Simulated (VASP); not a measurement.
# W8C8F in VASP: further runs

Runs on W8C8F. Level: PBEsol. Tasks: single point.

Everything below comes from runs of VASP 6.6.1. Logs are shortened: lines on timing, memory, paths and dates and some standing lists are left out, and cuts for length are marked.

### Step 1. The cell of the first run

The cell holds a slab with vacuum, 17 atoms: a = 5.788 Å, b = 5.788 Å, c = 17.245 Å, α = 90.00°, β = 90.00°, γ = 120.00°.

### Step 2. Single point, PBEsol

The input, INCAR:

```
SYSTEM = W8C8F
PREC = Accurate
ENCUT = 520
EDIFF = 1E-6
ISMEAR = 0
SIGMA = 0.15
LREAL = Auto
LASPH = .TRUE.
NELM = 60
ALGO = Normal
ISIF = 2
LWAVE = .FALSE.
LCHARG = .FALSE.
GGA = PS
NBANDS = 90
```

The input, KPOINTS:

```
Automatic mesh
0
G
  4 4 1
  0 0 0
```

The input, POSCAR:

```
W8C8F
1.0
    5.7877000000      0.0000000000      0.0000000000
   -2.8938500000      5.0122950000      0.0000000000
    0.0000000000      0.0000000000     17.2448500000
W C F
8 8 1
Direct
    0.0000000000      0.0000000000      0.0579883269
    0.0010860816     -0.0004889976      0.2220507572
   -0.0000000499      0.4999999002      0.0579883269
    0.0011340124      0.5023692740      0.2219970020
    0.5000000000      0.0000000000      0.0579883269
    0.4983106897     -0.0004983745      0.2220426388
    0.4999999501      0.4999999002      0.0579883269
    0.5001554364      0.5004059019      0.2225736379
    0.3334369048      0.1669173502      0.1337605140
    0.3318061542      0.1637259978      0.2867801112
    0.3334970251      0.6667811851      0.1337397542
    0.3317837216      0.6688959848      0.2867559880
    0.8334066915      0.1668545048      0.1354858987
    0.8336687160      0.1675458049      0.2948658875
    0.8332603077      0.6667939537      0.1337439873
    0.8369889711      0.6688957853      0.2867594093
   -0.1658955420      0.1687231099      0.3715000130
```

Potentials or basis: VASP PAW PBE potentials, release 64 (W_sv, C, F).

Command:

```bash
$ cat potpaw_PBE.64/W_sv/POTCAR potpaw_PBE.64/C/POTCAR potpaw_PBE.64/F/POTCAR > POTCAR
$ mpirun -np 1 vasp_std > vasp.out
```

OUTCAR:

```text
SYSTEM = W8C8F
   PREC = Accurate
   ENCUT = 520
   EDIFF = 1E-6
   ISMEAR = 0
   LREAL = Auto
   LASPH = .TRUE.
   NELM = 60
   ISIF = 2
   GGA = PS

 ion  position               nearest neighbor table
   1  0.000  0.000  0.058-  15 2.12   9 2.12  13 2.14   2 2.83   7 2.89   3 2.89   5 2.89   5 2.89
                             3 2.89   7 2.89
   2  0.001  1.000  0.222-  16 2.00  10 2.00  14 2.10  13 2.25   9 2.26  15 2.26   1 2.83   4 2.88
                             6 2.88   8 2.89   8 2.89   6 2.91   4 2.91
   3  1.000  0.500  0.058-  11 2.12  15 2.12  13 2.14   4 2.83   5 2.89   1 2.89   7 2.89   7 2.89
                             1 2.89   5 2.89
   4  0.001  0.502  0.222-  12 2.00  16 2.00  14 2.10  13 2.25  15 2.26  11 2.26   3 2.83   6 2.88
                             2 2.88   8 2.89   8 2.89   2 2.91   6 2.91
   5  0.500  0.000  0.058-  11 2.12   9 2.12  13 2.14   6 2.83   3 2.89   7 2.89   1 2.89   1 2.89
                             7 2.89   3 2.89
   6  0.498  1.000  0.222-  12 2.00  10 2.00  14 2.10  13 2.25   9 2.26  11 2.26   5 2.83   4 2.88
                             2 2.88   8 2.89   8 2.89   2 2.91   4 2.91
   7  0.500  0.500  0.058-   9 2.12  15 2.12  11 2.12   8 2.84   1 2.89   5 2.89   3 2.89   3 2.89
                             5 2.89   1 2.89
   8  0.500  0.500  0.223-  10 2.02  16 2.02  12 2.02  11 2.27  15 2.27   9 2.27   7 2.84   6 2.89
                             2 2.89   4 2.89   4 2.89   2 2.89   6 2.89
   9  0.333  0.167  0.134-   7 2.12   1 2.12   5 2.12   6 2.26   2 2.26   8 2.27
  10  0.332  0.164  0.287-   2 2.00   6 2.00   8 2.02
  11  0.333  0.667  0.134-   5 2.12   7 2.12   3 2.12   4 2.26   6 2.26   8 2.27
  12  0.332  0.669  0.287-   6 2.00   4 2.00   8 2.02
  13  0.833  0.167  0.135-   3 2.14   5 2.14   1 2.14   2 2.25   6 2.25   4 2.25
  14  0.834  0.168  0.295-  17 1.32   4 2.10   6 2.10   2 2.10
  15  0.833  0.667  0.134-   1 2.12   7 2.12   3 2.12   4 2.26   2 2.26   8 2.27
  16  0.837  0.669  0.287-   2 2.00   4 2.00   8 2.02
  17  0.834  0.169  0.372-  14 1.32

  LATTYP: Found a hexagonal cell.
 ALAT       =     5.7877000000
 C/A-ratio  =     2.9795687406

  Lattice vectors:

 A1 = (   5.7877000000,   0.0000000000,   0.0000000000)
 A2 = (  -2.8938500000,   5.0122950000,   0.0000000000)
 A3 = (   0.0000000000,   0.0000000000,  17.2448500000)

Analysis of symmetry for initial positions (statically):
=====================================================================
 Subroutine PRICEL returns:
 Original cell was already a primitive cell.

 Routine SETGRP: Setting up the symmetry group for a
 hexagonal supercell.

 Subroutine GETGRP returns: Found  1 space group operations
 (whereof  1 operations were pure point group operations)
 out of a pool of 24 trial point group operations.
[... 139 lines left out ...]
   TEBEG  =    0.0;   TEEND  =   0.0 temperature during run
   PSTRESS=    0.0 pullay stress
   NELECT =     151.0000    total number of electrons
   NUPDOWN=      -1.0000    fix difference up-down
   EMIN   =  10.00;   EMAX   =-10.00  energy-range for DOS
   EFERMI =   0.00;   METHOD = LEGACY
   ISMEAR =     0;   SIGMA  =   0.15  broadening in eV -4-tet -1-fermi 0-gaus
   EFERMI_NEDOS =   21; number of points for ismear=-14 and -15
   IALGO  =     38    algorithm
   IMIX   =      4    mixing-type and parameters
     AMIX     =   0.40;   BMIX     =  1.00
     AMIX_MAG =   1.60;   BMIX_MAG =  1.00
  volume/ion in A,a.u.               =      29.43       198.59
  Fermi-wavevector in a.u.,A,eV,Ry     =   1.098162  2.075226 16.408083  1.205960
  Thomas-Fermi vector in A             =   2.234535
   LORBIT       =      0    0 simple, 1 ext, 2 COOP (PROOUT), +10 PAW based schemes
   GGA     = PS    functional components
   LHFCALC =     F    Hartree Fock is set to
   AEXX    =    0.0000 exact exchange contribution
   IVDW    =     0    specifies the selected vdW correction
   LEPSILON=     F    determine dielectric tensor
   LRPA    =     F    only Hartree local field effects (RPA)
 non-spin polarized calculation
 Gauss-broadening in eV      SIGMA  =   0.15
  energy-cutoff  :      520.00
  volume of cell :      500.27
 maximum number of plane-waves:     13488
 NGX is ok and might be reduce to    48

 number of electron     150.9999981 magnetization

 Free energy of the ion-electron system (eV)
  ---------------------------------------------------
  ext. energy  EPLUGINS =         0.00000000
  ---------------------------------------------------
  free energy    TOTEN  =      -177.85594013 eV

  energy without entropy =     -177.78888488  energy(sigma->0) =     -177.82241250

 E-fermi :  -0.0942     XC(G=0):  -5.9038

 val. band max:       -0.1074379041   @ k =   0.0000   0.2500   0.0000
 cond. band min:       0.0417051961   @ k =   0.5000   0.5000   0.0000
 fundamental gap:      0.1491431002
 Fermi energy:        -0.0942384943

 k-point     1 :       0.0000    0.0000    0.0000
  band No.  band energies     occupation
      1     -73.8748      2.00000
      2     -73.8163      2.00000
      3     -73.8161      2.00000
      4     -73.8136      2.00000
      5     -73.7833      2.00000
      6     -73.6701      2.00000
[... 889 lines left out ...]
     86       2.4921      0.00000
     87       2.5562      0.00000
 [bands above 87 left out]

------------------------ aborting loop because EDIFF is reached ----------------------------------------

  FORCE on cell =-STRESS in cart. coord.  units (eV):
  Direction    XX          YY          ZZ          XY          YZ          ZX
  --------------------------------------------------------------------------------------
  -------------------------------------------------------------------------------------
  Total        2.3306817      2.4025722      1.5605806      0.0040005     -0.1427802      0.0198425
  in kB        7.4643413      7.6945811      4.9979825      0.0128121     -0.4572740      0.0635486
  external PRESSURE =       6.7189683 kB  Pullay stress =       0.0000000 kB

 VOLUME and BASIS-vectors are now :
 -----------------------------------------------------------------------------
  energy-cutoff  :      520.00
  volume of cell :      500.27
      direct lattice vectors                 reciprocal lattice vectors
     5.787700000  0.000000000  0.000000000     0.172780206  0.099754703  0.000000000
    -2.893850000  5.012295000  0.000000000     0.000000000  0.199509406  0.000000000
     0.000000000  0.000000000 17.244850000     0.000000000  0.000000000  0.057988327

 POSITION                                       TOTAL-FORCE (eV/Angst)
 -----------------------------------------------------------------------------------
      0.00000      0.00000      1.00000        -0.100113      0.066801     -0.058277
     -2.88615      5.00984      3.82923        -0.028536      0.014983     -0.025217
      4.34077      2.50615      1.00000        -0.001374     -0.104841     -0.064889
     -1.44722      2.51802      3.82830         0.000261     -0.036208     -0.021765
      2.89385      0.00000      1.00000         0.097617      0.066836     -0.059328
     -0.00834      5.00980      3.82909         0.028545      0.015319     -0.024752
[... 9 lines left out ...]
      2.90856      3.35270      4.94512         0.006319      0.000681      0.101518
      4.33929      0.84569      6.40646         0.002450     -0.013086      0.443714
 -----------------------------------------------------------------------------------
    total drift:                                0.000294      0.003815     -0.037161

  FREE ENERGIE OF THE ION-ELECTRON SYSTEM (eV)
  ---------------------------------------------------
  free  energy   TOTEN  =      -177.8559401267 eV

  energy  without entropy=     -177.7888848755  energy(sigma->0) =     -177.82241250
```

stdout:

```text
POSCAR found type information on POSCAR W C F
 POSCAR found :  3 types and      17 ions
 scaLAPACK will be used
 -----------------------------------------------------------------------------
|                                                                             |
|                                                                             |
|     You enforced a specific xc type in the INCAR file but a different       |
|     I HOPE YOU KNOW WHAT YOU ARE DOING!                                     |
|                                                                             |
 -----------------------------------------------------------------------------

 LDA part: xc-table for (Slater+PW92), standard interpolation
 POSCAR, INCAR and KPOINTS ok, starting setup
 FFT: planning ... GRIDC
 FFT: planning ... GRID_SOFT
 FFT: planning ... GRID
 WAVECAR not read
 entering main loop
```

Run time: 34 min. Hardware: 1 thread of Intel Xeon 8259CL, shared host; peak memory 0.78 GiB.

What came out:

* Free energy: -177.8559 eV
* Largest force: 0.444 eV/Å
* Band gap on the k mesh: zero (an odd number of electrons rules out a gap without spin polarisation)

Forces on the atoms (eV/Å):
```
W   -0.100  0.067 -0.058
W   -0.029  0.015 -0.025
W   -0.001 -0.105 -0.065
W    0.000 -0.036 -0.022
W    0.098  0.067 -0.059
W    0.029  0.015 -0.025
W   -0.001  0.007 -0.079
W    0.001 -0.003 -0.026
C    0.000  0.002 -0.002
C    0.000 -0.007  0.101
C    0.001  0.000 -0.001
C   -0.006  0.001  0.102
C    0.001 -0.001  0.010
C    0.000 -0.008 -0.394
C   -0.001  0.000 -0.002
C    0.006  0.001  0.102
F    0.002 -0.013  0.444
```

Caveat: there is no dipole correction, which matters where the two faces differ; the PAW data sets were made with another functional, which shifts forces and pressure a little; spin-orbit coupling is left out, which moves the levels of the heavy elements; an odd number of electrons without spin polarisation forces a metal; a magnetic or distorted state may lie lower.

[end of part 1 of 2]

The gap in the log of VASP goes by the Fermi energy; the results here count the filled bands.